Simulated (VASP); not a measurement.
# Li4Nb3FeO12 (P1) in VASP: single point with PBEsol+U

Aim: the single point of Li4Nb3FeO12 with PBEsol+U.

Everything below comes from runs of VASP 6.6.1. Logs are shortened: lines on timing, memory, paths and dates and some standing lists are left out, and cuts for length are marked.

## 1. The cell of the first run

The typed cell holds 20 atoms: a = 10.994 Å, b = 5.497 Å, c = 5.497 Å, α = 55.88°, β = 55.88°, γ = 55.88°.

## 2. Single point, PBEsol+U

File INCAR:

```
SYSTEM = Li4Nb3FeO12
ALGO     = Normal         ! electronic algorithm
EDIFF    = 1E-7           ! SCF threshold, eV
ENCUT    = 520            ! plane-wave cutoff, eV
GGA      = PS             ! functional
ISIF     = 2              ! what is computed and relaxed
ISMEAR   = 0              ! smearing method
LASPH    = .TRUE.         ! aspherical terms in the spheres
LCHARG   = .FALSE.        ! write CHGCAR
LDAU     = .TRUE.         ! DFT+U
LDAUJ    = 0 0 0 0      
LDAUL    = -1 2 -1 -1     ! shell
LDAUPRINT= 1            
LDAUTYPE = 2            
LDAUU    = 0 4 0 0        ! U, eV
LMAXMIX  = 4              ! l up to which the mixer works
LREAL    = Auto         
LWAVE    = .FALSE.        ! write WAVECAR
NBANDS   = 82             ! bands
NELM     = 150            ! most SCF steps
PREC     = Accurate       ! precision mode
SIGMA    = 0.05           ! smearing width, eV
```

File KPOINTS:

```
k-points
0
G
  2 4 4
  0 0 0
```

File POSCAR:

```
Li4Nb3FeO12
1.0
    5.1516015000      2.9742785000      9.2460000000
   -2.5758008000      1.4871393000      4.6230000000
    0.0000000000     -2.9742785000      4.6230000000
Li Fe Nb O
4 1 3 12
Direct
    0.1345288461      0.2887421678      0.2946669758
    0.6526673053      0.2697027240      0.2753589414
    0.3854382909      0.7856548798      0.7816133924
    0.8929599017      0.7781423793      0.7810967820
    0.9972103303      0.9976926322      0.9961939019
    0.5008326418      0.9958190093      0.9986100141
    0.2425697887      0.5037020758      0.5061052518
    0.7567926026      0.4954244722      0.4931481108
    0.0539745833      0.3362289600      0.7358956739
    0.5644080411      0.3471632838      0.7155994850
    0.3587598099      0.1235174796      0.3487372769
    0.8688964847      0.1140260608      0.3329832896
    0.1628957520      0.7375226160      0.1221508599
    0.6790272395      0.7197976437      0.1135374178
    0.1071754069      0.8541460929      0.6342251239
    0.6126590053      0.8503347816      0.6127839093
    0.4224607075      0.6190124443      0.2193534704
    0.9282267635      0.6308070978      0.2205128294
    0.3059205144      0.2252757534      0.8536038340
    0.8162359845      0.2145674459      0.8511034596
```

Potentials or basis: VASP PAW PBE potentials, release 64 (Li_sv, Fe, Nb_sv, O).

On the command line:

```bash
$ cat potpaw_PBE.64/Li_sv/POTCAR potpaw_PBE.64/Fe/POTCAR potpaw_PBE.64/Nb_sv/POTCAR potpaw_PBE.64/O/POTCAR > POTCAR
$ mpirun -np 1 vasp_std > vasp.out
```

OUTCAR:

```text
SYSTEM = Li4Nb3FeO12
   EDIFF = 1E-7
   ENCUT = 520
   GGA = PS
   ISIF = 2
   ISMEAR = 0
   LASPH = .TRUE.
   LREAL = Auto
   NELM = 150
   PREC = Accurate

 ion  position               nearest neighbor table
   1  0.135  0.289  0.295-  18 2.06  15 2.11  19 2.15   9 2.19  13 2.23  11 2.24
   2  0.653  0.270  0.275-  20 2.06  16 2.09  12 2.18  17 2.22  10 2.24  14 2.25
   3  0.385  0.786  0.782-  11 2.10  13 2.14  10 2.16  17 2.24  19 2.25
   4  0.893  0.778  0.781-  14 2.08   9 2.11  12 2.15  15 2.23  20 2.24  18 2.27
   5  0.997  0.998  0.996-  12 1.79   9 1.79  13 1.80  15 2.01  18 2.01  20 2.02
   6  0.501  0.996  0.999-  14 1.88  11 1.88  10 1.89  17 2.12  16 2.13  19 2.14
   7  0.243  0.504  0.506-  19 1.87  15 1.88  17 1.89  11 2.13   9 2.15  13 2.15
   8  0.757  0.495  0.493-  18 1.87  16 1.88  20 1.89  14 2.13  10 2.13  12 2.16
   9  0.054  0.336  0.736-   5 1.79   4 2.11   7 2.15   1 2.19
  10  0.564  0.347  0.716-   6 1.89   8 2.13   3 2.16   2 2.24
  11  0.359  0.124  0.349-   6 1.88   3 2.10   7 2.13   1 2.24
  12  0.869  0.114  0.333-   5 1.79   4 2.15   8 2.16   2 2.18
  13  0.163  0.738  0.122-   5 1.80   3 2.14   7 2.15   1 2.23
  14  0.679  0.720  0.114-   6 1.88   4 2.08   8 2.13   2 2.25
  15  0.107  0.854  0.634-   7 1.88   5 2.01   1 2.11   4 2.23
  16  0.613  0.850  0.613-   8 1.88   2 2.09   6 2.13
  17  0.422  0.619  0.219-   7 1.89   6 2.12   2 2.22   3 2.24
  18  0.928  0.631  0.221-   8 1.87   5 2.01   1 2.06   4 2.27
  19  0.306  0.225  0.854-   7 1.87   6 2.14   1 2.15   3 2.25
  20  0.816  0.215  0.851-   8 1.89   5 2.02   2 2.06   4 2.24

  LATTYP: Found a base centered monoclinic cell.
 ALAT       =     9.7126128699
 B/A-ratio  =     0.5304032623
 C/A-ratio  =     0.9186853905
 COS(beta)  =    -0.3062284648

  Lattice vectors:

 A1 = (  -2.5758008000,   1.4871393000,   4.6230000000)
 A2 = (   0.0000000000,  -2.9742785000,   4.6230000000)
 A3 = (   7.7274023000,   4.4614177000,   0.0000000000)

Analysis of symmetry for initial positions (statically):
=====================================================================
 Subroutine PRICEL returns:
 Original cell was already a primitive cell.

 Routine SETGRP: Setting up the symmetry group for a
 base centered monoclinic supercell.

 Subroutine GETGRP returns: Found  1 space group operations
 (whereof  1 operations were pure point group operations)
 out of a pool of  4 trial point group operations.

The static configuration has the point symmetry C_1 .

Analysis of symmetry for dynamics (positions and initial velocities):
=====================================================================
 Subroutine PRICEL returns:
 Original cell was already a primitive cell.

 Routine SETGRP: Setting up the symmetry group for a
 base centered monoclinic supercell.

 Subroutine GETGRP returns: Found  1 space group operations
 (whereof  1 operations were pure point group operations)
 out of a pool of  4 trial point group operations.

The dynamic configuration has the point symmetry C_1 .

 Subroutine INISYM returns: Found  1 space group operations
 (whereof  1 operations are pure point group operations),
 and found     1 'primitive' translations

----------------------------------------------------------------------------------------

                                     Primitive cell

  volume of cell :     212.5049

  direct lattice vectors                    reciprocal lattice vectors
     5.151601500  2.974278500  9.246000000     0.097057196  0.056035999  0.036051626
    -2.575800800  1.487139300  4.623000000    -0.194114390  0.112071996  0.072103251
     0.000000000 -2.974278500  4.623000000    -0.000000002 -0.224143994  0.072103253

  length of vectors
    10.994264260  5.497132167  5.497132125     0.117727874  0.235455744  0.235455748

  position of ions in fractional coordinates (direct lattice)
     0.134528846  0.288742168  0.294666976
     0.652667305  0.269702724  0.275358941
     0.385438291  0.785654880  0.781613392
     0.892959902  0.778142379  0.781096782
     0.997210330  0.997692632  0.996193902
     0.500832642  0.995819009  0.998610014
[... 12 lines left out ...]
     0.305920514  0.225275753  0.853603834
     0.816235984  0.214567446  0.851103460

[... 96 lines left out ...]
   NGX,Y,Z   is equivalent  to a cutoff of  12.70, 12.70, 12.70 a.u.
   NGXF,Y,Z  is equivalent  to a cutoff of  25.40, 25.40, 25.40 a.u.
 SYSTEM =  Li4Nb3FeO12
   PREC   = accura    normal or accurate (medium, high low for compatibility)
   ISTART =      0    job   : 0-new  1-cont  2-samecut
   ICHARG =      2    charge: 1-file 2-atom 10-const
   ISPIN  =      1    spin polarized calculation?
   LNONCOLLINEAR =      F non collinear calculations
   LSORBIT =      F    spin-orbit coupling
   LASPH  =      T    aspherical Exc in radial PAW
   ENCUT  =  520.0 eV  38.22 Ry    6.18 a.u.  20.44 10.22 10.22*2*pi/ulx,y,z
   NELM   =    150;   NELMIN=  2; NELMDL= -5     # of ELM steps
   EDIFF  = 0.1E-06   stopping-criterion for ELM
   LREAL  =      T    real-space projection
   EDIFFG = 0.1E-05   stopping-criterion for IOM
   NSW    =      0    number of steps for IOM
   IBRION =     -1    ionic relax: 0-MD 1-quasi-New 2-CG
   NFREE  =      0    steps in history (QN), initial steepest desc. (CG)
   ISIF   =      2    stress and relaxation
   ISYM   =      2    0-nonsym 1-usesym 2-fastsym
   POTIM  = 0.5000    time-step for ionic-motion
   TEBEG  =    0.0;   TEEND  =   0.0 temperature during run
   PSTRESS=    0.0 pullay stress
   NELECT =     131.0000    total number of electrons
   NUPDOWN=      -1.0000    fix difference up-down
   EMIN   =  10.00;   EMAX   =-10.00  energy-range for DOS
   EFERMI =   0.00;   METHOD = LEGACY
   ISMEAR =     0;   SIGMA  =   0.05  broadening in eV -4-tet -1-fermi 0-gaus
   EFERMI_NEDOS =   21; number of points for ismear=-14 and -15
   IALGO  =     38    algorithm
   IMIX   =      4    mixing-type and parameters
     AMIX     =   0.40;   BMIX     =  1.00
     AMIX_MAG =   1.60;   BMIX_MAG =  1.00
  volume/ion in A,a.u.               =      10.63        71.70
  Fermi-wavevector in a.u.,A,eV,Ry     =   1.393292  2.632941 26.412494  1.941264
  Thomas-Fermi vector in A             =   2.516952
   LORBIT       =      0    0 simple, 1 ext, 2 COOP (PROOUT), +10 PAW based schemes
 LDA+U is selected, type is set to LDAUTYPE =  2
   angular momentum for each species LDAUL =    -1    2   -1   -1
   U (eV)           for each species LDAUU =   0.0  4.0  0.0  0.0
   J (eV)           for each species LDAUJ =   0.0  0.0  0.0  0.0
   GGA     = PS    functional components
   LHFCALC =     F    Hartree Fock is set to
   AEXX    =    0.0000 exact exchange contribution
   IVDW    =     0    specifies the selected vdW correction
   LEPSILON=     F    determine dielectric tensor
   LRPA    =     F    only Hartree local field effects (RPA)
 non-spin polarized calculation
 Gauss-broadening in eV      SIGMA  =   0.05
  energy-cutoff  :      520.00
  volume of cell :      212.50
 maximum number of plane-waves:      5742
 NGX is ok and might be reduce to    84
   NGX = 41   NGY = 21   NGZ = 21

atom =   5  type =  2  l = 2

 onsite density matrix

spin component  1

  0.7135  0.1953 -0.0109  0.1164 -0.0140
  0.1953  0.6731 -0.0028  0.0150  0.0784
 -0.0109 -0.0028  0.4028 -0.0341  0.0235
  0.1164  0.0150 -0.0341  0.6842 -0.1647
 -0.0140  0.0784  0.0235 -0.1647  0.6258

spin component  2

  0.7135  0.1953 -0.0109  0.1164 -0.0140
  0.1953  0.6731 -0.0028  0.0150  0.0784
 -0.0109 -0.0028  0.4028 -0.0341  0.0235
  0.1164  0.0150 -0.0341  0.6842 -0.1647
 -0.0140  0.0784  0.0235 -0.1647  0.6258

 occupancies and eigenvectors

  o =  0.3985  v =  0.0294 -0.0374 -0.9925 -0.1043  0.0418  0.0000  0.0000  0.0000  0.0000  0.0000      0.0000  0.0000  0.0000  0.0000  0.0000  0.0000  0.0000  0.0000  0.0000  0.0000
  o =  0.3985  v =  0.0000  0.0000  0.0000  0.0000  0.0000  0.0294 -0.0374 -0.9925 -0.1043  0.0418      0.0000  0.0000  0.0000  0.0000  0.0000  0.0000  0.0000  0.0000  0.0000  0.0000
  o =  0.4626  v = -0.2374  0.5124 -0.0104 -0.4335 -0.7022  0.0000  0.0000  0.0000  0.0000  0.0000      0.0000  0.0000  0.0000  0.0000  0.0000  0.0000  0.0000  0.0000  0.0000  0.0000
  o =  0.4626  v =  0.0000  0.0000  0.0000  0.0000  0.0000 -0.2374  0.5124 -0.0104 -0.4335 -0.7022      0.0000  0.0000  0.0000  0.0000  0.0000  0.0000  0.0000  0.0000  0.0000  0.0000
  o =  0.4753  v =  0.0000  0.0000  0.0000  0.0000  0.0000  0.6449 -0.4932  0.0810 -0.5162 -0.2604      0.0000  0.0000  0.0000  0.0000  0.0000  0.0000  0.0000  0.0000  0.0000  0.0000
  o =  0.4753  v =  0.6449 -0.4932  0.0810 -0.5162 -0.2604  0.0000  0.0000  0.0000  0.0000  0.0000      0.0000  0.0000  0.0000  0.0000  0.0000  0.0000  0.0000  0.0000  0.0000  0.0000
  o =  0.8282  v =  0.0000  0.0000  0.0000  0.0000  0.0000 -0.1724 -0.4863 -0.0729  0.5620 -0.6424      0.0000  0.0000  0.0000  0.0000  0.0000  0.0000  0.0000  0.0000  0.0000  0.0000
  o =  0.8282  v = -0.1724 -0.4863 -0.0729  0.5620 -0.6424  0.0000  0.0000  0.0000  0.0000  0.0000      0.0000  0.0000  0.0000  0.0000  0.0000  0.0000  0.0000  0.0000  0.0000  0.0000
  o =  0.9350  v =  0.0000  0.0000  0.0000  0.0000  0.0000 -0.7051 -0.5063  0.0540 -0.4679  0.1570      0.0000  0.0000  0.0000  0.0000  0.0000  0.0000  0.0000  0.0000  0.0000  0.0000
  o =  0.9350  v = -0.7051 -0.5063  0.0540 -0.4679  0.1570  0.0000  0.0000  0.0000  0.0000  0.0000      0.0000  0.0000  0.0000  0.0000  0.0000  0.0000  0.0000  0.0000  0.0000  0.0000

 number of electron     131.0000008 magnetization

 Free energy of the ion-electron system (eV)
  ---------------------------------------------------
  ext. energy  EPLUGINS =         0.00000000
  ---------------------------------------------------
  free energy    TOTEN  =      -152.57161283 eV

  energy without entropy =     -152.55608749  energy(sigma->0) =     -152.56385016

 E-fermi :   3.1760     XC(G=0): -10.8921

 val. band max:        3.1759879872   @ k =   0.5000   0.5000   0.2500
 cond. band min:       3.1775705398   @ k =   0.0000   0.2500   0.2500
 fundamental gap:      0.0015825526
 Fermi energy:         3.1760238624

 k-point     1 :       0.0000    0.0000    0.0000
  band No.  band energies     occupation
      1     -51.4472      2.00000
      2     -51.4326      2.00000
      3     -51.3738      2.00000
      4     -39.4718      2.00000
      5     -39.2940      2.00000
      6     -39.2922      2.00000
[... 1589 lines left out ...]
     76       7.5918      0.00000
     77       7.6687      0.00000
 [bands above 77 left out]

------------------------ aborting loop because EDIFF is reached ----------------------------------------

  FORCE on cell =-STRESS in cart. coord.  units (eV):
  Direction    XX          YY          ZZ          XY          YZ          ZX
  --------------------------------------------------------------------------------------
  -------------------------------------------------------------------------------------
  Total       -7.6919796     -8.1682402    -10.1909215     -0.0025708     -0.0302230      0.0539960
  in kB      -57.9935454    -61.5843037    -76.8342742     -0.0193824     -0.2278659      0.4071018
  external PRESSURE =     -65.4707078 kB  Pullay stress =       0.0000000 kB

 VOLUME and BASIS-vectors are now :
 -----------------------------------------------------------------------------
  energy-cutoff  :      520.00
  volume of cell :      212.50
      direct lattice vectors                 reciprocal lattice vectors
     5.151601500  2.974278500  9.246000000     0.097057196  0.056035999  0.036051626
    -2.575800800  1.487139300  4.623000000    -0.194114390  0.112071996  0.072103251
     0.000000000 -2.974278500  4.623000000    -0.000000002 -0.224143994  0.072103253

 POSITION                                       TOTAL-FORCE (eV/Angst)
 -----------------------------------------------------------------------------------
     -0.05070     -0.04690      3.94095         0.018333      0.000053     -0.067385
      2.66758      1.52331      8.55438         0.012225      0.015452     -0.046693
     -0.03807     -0.00996     10.80924         0.030305     -0.000620     -0.006580
      2.59583      1.48992     15.46467        -0.015528     -0.020097      0.017740
      2.56737      1.48673     18.43794         0.047327     -0.084840      0.422643
      0.01506      0.00039     13.85094         0.000525      0.099138     -0.040636
[... 12 lines left out ...]
      0.99572     -1.29395      7.81620         0.026837     -0.146407      0.016136
      3.65224      0.21539     12.47351         0.056301      0.136207      0.061409
 -----------------------------------------------------------------------------------
    total drift:                               -0.006432      0.001706     -0.009136

  FREE ENERGIE OF THE ION-ELECTRON SYSTEM (eV)
  ---------------------------------------------------
  free  energy   TOTEN  =      -152.5716128349 eV

  energy  without entropy=     -152.5560874864  energy(sigma->0) =     -152.56385016
```

Run time: 1.6 h. Hardware: 1 thread of Intel Xeon 8259CL, shared host; peak memory 0.52 GiB.

Results:

```yaml
Free_energy: -152.5716 eV
Largest_force: 0.434 eV/Å
Band_gap_on_the_k_mesh: zero (an odd number of electrons rules out a gap without spin polarisation)
```

Forces on the atoms (eV/Å):
```
Li   0.018  0.000 -0.067
Li   0.012  0.015 -0.047
Li   0.030 -0.001 -0.007
Li  -0.016 -0.020  0.018
Fe   0.047 -0.085  0.423
Nb   0.001  0.099 -0.041
Nb  -0.176  0.159 -0.249
Nb   0.225 -0.183  0.031
O   -0.053 -0.310  0.105
O   -0.050 -0.087 -0.065
O    0.030 -0.028 -0.009
O    0.227  0.331 -0.055
O   -0.367  0.119 -0.177
O    0.058 -0.008 -0.024
O    0.092  0.001 -0.043
O   -0.118 -0.032  0.063
O    0.003  0.004  0.044
O   -0.048  0.035  0.024
O    0.027 -0.146  0.016
O    0.056  0.136  0.061
```

Levels at points of the mesh, in eV from the Fermi level:
```csv
k point,band 61,band 62,band 63,band 64,band 65,band 66,band 67,band 68,band 69,band 70
"(0.00, 0.00, 0.00)",-0.72,-0.62,-0.47,-0.41,-0.27,-0.11,0.48,2.17,2.34,3.30
"(0.50, 0.00, 0.00)",-0.74,-0.61,-0.53,-0.50,-0.28,-0.11,0.45,2.03,2.25,3.28
"(0.00, 0.50, 0.00)",-0.76,-0.71,-0.64,-0.54,-0.18,-0.01,0.55,2.16,2.49,3.23
"(0.00, 0.00, 0.50)",-0.79,-0.72,-0.68,-0.53,-0.15,0.02,0.54,2.17,2.46,3.30
"(0.50, 0.50, 0.00)",-0.95,-0.79,-0.72,-0.49,-0.10,-0.04,0.57,1.99,2.52,3.45
"(0.50, 0.00, 0.50)",-0.93,-0.76,-0.65,-0.49,-0.18,0.11,0.54,2.05,2.49,3.43
"(0.00, 0.50, 0.50)",-0.80,-0.78,-0.75,-0.54,-0.16,0.03,0.55,2.30,2.57,3.41
"(0.50, 0.50, 0.50)",-0.92,-0.89,-0.71,-0.47,-0.18,0.07,0.59,2.40,2.59,3.40
```

Eigenvalues of the final occupation matrices:
```tsv
site	spin	trace	eigenvalues
site 5 d	1	3.10	0.40 0.46 0.48 0.83 0.93
site 5 d	2	3.10	0.40 0.46 0.48 0.83 0.93
```

Caveat: the k points lie up to 0.37 Å⁻¹ apart, too coarse for converged energies and pressures of a metal; the cutoff is under 1.25 times the usual one of these potentials, so pressure, stress and relaxed cells hold a basis-set (Pulay) error; the PAW data sets were made with another functional, which shifts forces and pressure a little; an odd number of electrons without spin polarisation forces a metal; a magnetic or distorted state may lie lower; the run has no spin polarisation; U without spin polarisation on a metal has little footing. Spin polarisation is off, so any magnetic state and its effect on volume and gap are missing.
